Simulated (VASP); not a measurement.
# Ta2H3 (P6/mmm) in VASP: further runs, part 3 of 3

VASP 6.6.1. Earlier steps stand in the parts before.

### 5 Single point, PBE

INCAR reads:

```
SYSTEM = Ta2H3
ALGO     = Normal         ! electronic algorithm
EDIFF    = 1E-6           ! SCF threshold, eV
ENCUT    = 500            ! plane-wave cutoff, eV
GGA      = PE             ! functional
GGA_COMPAT= .FALSE.      
ISIF     = 2              ! what is computed and relaxed
ISMEAR   = 0              ! smearing method
LASPH    = .TRUE.         ! aspherical terms in the spheres
LCHARG   = .FALSE.        ! write CHGCAR
LREAL    = .FALSE.        ! projectors in reciprocal space
LWAVE    = .FALSE.        ! write WAVECAR
NBANDS   = 20             ! bands
NELM     = 120            ! most SCF steps
PREC     = Accurate       ! precision mode
SIGMA    = 0.1            ! smearing width, eV
```

KPOINTS reads:

```
k-points
0
G
  6 6 4
  0 0 0
```

POSCAR reads:

```
Ta2H3
1.0
    3.1261739198     -0.0000000029      0.0000000000
   -1.5630869574      2.7073460327      0.0000000000
    0.0000000000      0.0000000000      5.5808367607
Ta H
2 3
Direct
    0.0000000000      0.0000000000      0.7563774000
    0.0000000000      0.0000000000      0.2436226000
    0.5000000000      0.0000000000      0.0000000000
    0.0000000000      0.5000000000      0.0000000000
    0.5000000000      0.5000000000      0.0000000000
```

Potentials or basis: VASP PAW PBE potentials, release 64 (Ta_pv, H).

On the command line:

```
> cat potpaw_PBE.64/Ta_pv/POTCAR potpaw_PBE.64/H/POTCAR > POTCAR
> mpirun -np 1 vasp_std > vasp.out
```

OUTCAR:

```text
SYSTEM = Ta2H3
   EDIFF = 1E-6
   ENCUT = 500
   GGA = PE
   ISIF = 2
   ISMEAR = 0
   LASPH = .TRUE.
   LREAL = .FALSE.
   NELM = 120
   PREC = Accurate

 ion  position               nearest neighbor table
   1  0.000  0.000  0.756-   3 2.07   3 2.07   5 2.07   5 2.07   4 2.07   4 2.07   2 2.72   2 2.86

   2  0.000  0.000  0.244-   3 2.07   3 2.07   5 2.07   5 2.07   4 2.07   4 2.07   1 2.72   1 2.86

   3  0.500  0.000  0.000-   1 2.07   2 2.07   1 2.07   2 2.07
   4  0.000  0.500  0.000-   1 2.07   2 2.07   1 2.07   2 2.07
   5  0.500  0.500  0.000-   1 2.07   2 2.07   1 2.07   2 2.07

  LATTYP: Found a hexagonal cell.
 ALAT       =     3.1261739198
 C/A-ratio  =     1.7851971464

  Lattice vectors:

 A1 = (   3.1261739198,  -0.0000000029,   0.0000000000)
 A2 = (  -1.5630869574,   2.7073460327,   0.0000000000)
 A3 = (   0.0000000000,   0.0000000000,   5.5808367607)

Analysis of symmetry for initial positions (statically):
=====================================================================
 Subroutine PRICEL returns:
 Original cell was already a primitive cell.

 Routine SETGRP: Setting up the symmetry group for a
 hexagonal supercell.

 Subroutine GETGRP returns: Found 24 space group operations
 (whereof 24 operations were pure point group operations)
 out of a pool of 24 trial point group operations.

The static configuration has the point symmetry D_6h.

Analysis of symmetry for dynamics (positions and initial velocities):
=====================================================================
 Subroutine PRICEL returns:
 Original cell was already a primitive cell.

 Routine SETGRP: Setting up the symmetry group for a
 hexagonal supercell.

 Subroutine GETGRP returns: Found 24 space group operations
 (whereof 24 operations were pure point group operations)
 out of a pool of 24 trial point group operations.

The dynamic configuration has the point symmetry D_6h.

 Subroutine INISYM returns: Found 24 space group operations
 (whereof 24 operations are pure point group operations),
 and found     1 'primitive' translations

----------------------------------------------------------------------------------------

                                     Primitive cell

  volume of cell :      47.2342

  direct lattice vectors                    reciprocal lattice vectors
     3.126173920 -0.000000003  0.000000000     0.319879836  0.184682709  0.000000000
    -1.563086957  2.707346033  0.000000000     0.000000000  0.369365419  0.000000000
     0.000000000  0.000000000  5.580836761     0.000000000  0.000000000  0.179184600

  length of vectors
     3.126173920  3.126173920  5.580836761     0.369365419  0.369365419  0.179184600

  position of ions in fractional coordinates (direct lattice)
     0.000000000  0.000000000  0.756377400
     0.000000000  0.000000000  0.243622600
     0.500000000  0.000000000  0.000000000
     0.000000000  0.500000000  0.000000000
     0.500000000  0.500000000  0.000000000

  ion indices of the primitive-cell ions
   primitive index   ion index
                 1           1
                 2           2
                 3           3
[... 25 lines left out ...]
 ===========================================

 Found     21 irreducible k-points:

 Following reciprocal coordinates:
            Coordinates               Weight
  0.000000  0.000000  0.000000      1.000000
  0.166667 -0.000000  0.000000      6.000000
  0.333333  0.000000  0.000000      6.000000
  0.500000  0.000000  0.000000      3.000000
  0.166667  0.166667  0.000000      6.000000
  0.333333  0.166667  0.000000     12.000000
[... 13 lines left out ...]
  0.333333  0.166667  0.500000     12.000000
  0.333333  0.333333  0.500000      2.000000
   k-points           NKPTS =     21   k-points in BZ     NKDIM =     21   number of bands    NBANDS=     20
   number of dos      NEDOS =    301   number of ions     NIONS =      5
   total plane-waves  NPLWV =  24192
   dimension x,y,z NGX =    24 NGY =   24 NGZ =   42
   dimension x,y,z NGXF=    48 NGYF=   48 NGZF=   84
   ions per type =               2   3
   NGX,Y,Z   is equivalent  to a cutoff of  12.76, 12.76, 12.51 a.u.
   NGXF,Y,Z  is equivalent  to a cutoff of  25.53, 25.53, 25.02 a.u.
 SYSTEM =  Ta2H3
   PREC   = accura    normal or accurate (medium, high low for compatibility)
   ISTART =      0    job   : 0-new  1-cont  2-samecut
   ICHARG =      2    charge: 1-file 2-atom 10-const
   ISPIN  =      1    spin polarized calculation?
   LNONCOLLINEAR =      F non collinear calculations
   LSORBIT =      F    spin-orbit coupling
   LASPH  =      T    aspherical Exc in radial PAW
   ENCUT  =  500.0 eV  36.75 Ry    6.06 a.u.   5.70  5.70 10.18*2*pi/ulx,y,z
   NELM   =    120;   NELMIN=  2; NELMDL= -5     # of ELM steps
   EDIFF  = 0.1E-05   stopping-criterion for ELM
   LREAL  =      F    real-space projection
   EDIFFG = 0.1E-04   stopping-criterion for IOM
   NSW    =      0    number of steps for IOM
   IBRION =     -1    ionic relax: 0-MD 1-quasi-New 2-CG
   NFREE  =      0    steps in history (QN), initial steepest desc. (CG)
   ISIF   =      2    stress and relaxation
   ISYM   =      2    0-nonsym 1-usesym 2-fastsym
   POTIM  = 0.5000    time-step for ionic-motion
   TEBEG  =    0.0;   TEEND  =   0.0 temperature during run
   PSTRESS=    0.0 pullay stress
   NELECT =      25.0000    total number of electrons
   NUPDOWN=      -1.0000    fix difference up-down
   EMIN   =  10.00;   EMAX   =-10.00  energy-range for DOS
   EFERMI =   0.00;   METHOD = LEGACY
   ISMEAR =     0;   SIGMA  =   0.10  broadening in eV -4-tet -1-fermi 0-gaus
   EFERMI_NEDOS =   21; number of points for ismear=-14 and -15
   IALGO  =     38    algorithm
   IMIX   =      4    mixing-type and parameters
     AMIX     =   0.40;   BMIX     =  1.00
     AMIX_MAG =   1.60;   BMIX_MAG =  1.00
  volume/ion in A,a.u.               =       9.45        63.75
  Fermi-wavevector in a.u.,A,eV,Ry     =   1.324248  2.502466 23.859633  1.753634
  Thomas-Fermi vector in A             =   2.453797
   LORBIT       =      0    0 simple, 1 ext, 2 COOP (PROOUT), +10 PAW based schemes
   GGA     = PE    functional components
   LHFCALC =     F    Hartree Fock is set to
   AEXX    =    0.0000 exact exchange contribution
   IVDW    =     0    specifies the selected vdW correction
   LEPSILON=     F    determine dielectric tensor
   LRPA    =     F    only Hartree local field effects (RPA)
 non-spin polarized calculation
 Gauss-broadening in eV      SIGMA  =   0.10
  energy-cutoff  :      500.00
  volume of cell :       47.23
 maximum number of plane-waves:      1220
 NGX is ok and might be reduce to    24

 number of electron      24.9999999 magnetization

 Free energy of the ion-electron system (eV)
  ---------------------------------------------------
  ext. energy  EPLUGINS =         0.00000000
  ---------------------------------------------------
  free energy    TOTEN  =       -30.76928995 eV

  energy without entropy =      -30.76338341  energy(sigma->0) =      -30.76633668

 E-fermi :   5.4441     XC(G=0): -11.9197

 val. band max:        5.4401936371   @ k =   0.5000   0.0000   0.5000
 cond. band min:       5.4987301087   @ k =   0.3333   0.0000   0.5000
 fundamental gap:      0.0585364715
 Fermi energy:         5.4441421868

 k-point     1 :       0.0000    0.0000    0.0000
  band No.  band energies     occupation
      1     -30.0892      2.00000
      2     -29.1789      2.00000
      3     -29.1789      2.00000
      4     -29.0722      2.00000
      5     -29.0722      2.00000
      6     -29.0027      2.00000
[... 472 lines left out ...]
     19      11.9168      0.00000
     20      11.9168      0.00000

------------------------ aborting loop because EDIFF is reached ----------------------------------------

  FORCE on cell =-STRESS in cart. coord.  units (eV):
  Direction    XX          YY          ZZ          XY          YZ          ZX
  --------------------------------------------------------------------------------------
  -------------------------------------------------------------------------------------
  Total       -0.0180543     -0.0180543      0.0093047      0.0000000      0.0000000     -0.0000000
  in kB       -0.6124008     -0.6124008      0.3156143      0.0000000      0.0000000     -0.0000000
  external PRESSURE =      -0.3030624 kB  Pullay stress =       0.0000000 kB

 VOLUME and BASIS-vectors are now :
 -----------------------------------------------------------------------------
  energy-cutoff  :      500.00
  volume of cell :       47.23
      direct lattice vectors                 reciprocal lattice vectors
     3.126173920 -0.000000003  0.000000000     0.319879836  0.184682709  0.000000000
    -1.563086957  2.707346033  0.000000000     0.000000000  0.369365419  0.000000000
     0.000000000  0.000000000  5.580836761     0.000000000  0.000000000  0.179184600

 POSITION                                       TOTAL-FORCE (eV/Angst)
 -----------------------------------------------------------------------------------
      0.00000      0.00000      4.22122        -0.000000      0.000000     -0.017013
      0.00000      0.00000      1.35962         0.000000     -0.000000      0.017013
      1.56309     -0.00000      0.00000         0.000000      0.000000      0.000000
     -0.78154      1.35367      0.00000         0.000000      0.000000      0.000000
      0.78154      1.35367      0.00000         0.000000      0.000000      0.000000
 -----------------------------------------------------------------------------------
    total drift:                                0.000000      0.000000     -0.000000

  FREE ENERGIE OF THE ION-ELECTRON SYSTEM (eV)
  ---------------------------------------------------
  free  energy   TOTEN  =       -30.7692899465 eV

  energy  without entropy=      -30.7633834050  energy(sigma->0) =      -30.76633668
```

Run time: 15 s. Hardware: 1 thread of Intel Xeon 8481C, shared host; peak memory 0.17 GiB.

What came out:

```yaml
Free_energy: -30.7693 eV
Pressure: 0.0 GPa
Largest_force: 0.017 eV/Å
Band_gap_on_the_k_mesh: zero (an odd number of electrons rules out a gap without spin polarisation)
```

Forces in eV/Å, atoms in the order of the input:
```
Ta   0.000  0.000 -0.017
Ta   0.000  0.000  0.017
H    0.000  0.000  0.000
H    0.000  0.000  0.000
H    0.000  0.000  0.000
```

Levels at points of the mesh, in eV from the Fermi level:
| k point | band 10 | band 11 | band 12 | band 13 | band 14 | band 15 |
| --- | --- | --- | --- | --- | --- | --- |
| (0.00, 0.00, 0.00) | -3.15 | -2.19 | -2.19 | 0.23 | 0.23 | 0.50 |
| (0.50, 0.00, 0.00) | -2.72 | -2.69 | -2.06 | 0.22 | 1.45 | 3.42 |
| (0.00, 0.00, 0.50) | -2.04 | -2.04 | -1.60 | 0.12 | 0.12 | 1.21 |
| (0.50, 0.00, 0.50) | -2.43 | -2.30 | -1.51 | 0.00 | 1.58 | 2.23 |

Caveat: the k points lie up to 0.39 Å⁻¹ apart, too coarse for converged energies and pressures of a metal; spin-orbit coupling is left out, which moves the levels of the heavy elements; an odd number of electrons without spin polarisation forces a metal; a magnetic or distorted state may lie lower.

### 6 Summary

| task | cell | k mesh | gap on the mesh (eV) | pressure (GPa) | largest force (eV/Å) |
| --- | --- | --- | --- | --- | --- |
| single point | a = 3.120, b = 3.120, c = 5.599 Å, angles 90.0, 90.0, 120.0°, 5 atoms, atomic positions A | 12 × 12 × 8 | none | 0.0 | 0.02 |
| relaxation of cell and atoms | relaxed from a = 3.104, b = 3.104, c = 5.760 Å, angles 90.0, 90.0, 120.0°, 5 atoms, atomic positions B | 6 × 6 × 4 | none | 0.0 | - |
| single point | a = 3.126, b = 3.126, c = 5.581 Å, angles 90.0, 90.0, 120.0°, 5 atoms, atomic positions C | 6 × 6 × 4 | none | 0.0 | 0.02 |

Alike in all rows: level PBE; potentials or basis VASP PAW PBE potentials, release 64 (Ta_pv, H); no spin polarisation; cutoff (eV) 500; smearing gaussian 0.1 eV.

Caveats: some runs use coarse meshes; spin-orbit coupling is left out, which moves the levels of the heavy elements; an odd number of electrons without spin polarisation forces a metal; a magnetic or distorted state may lie lower.

Total energies depend on the potentials used, so only differences within one code and one set of settings carry meaning.

The gap in the log of VASP goes by the Fermi energy; the results here count the filled bands.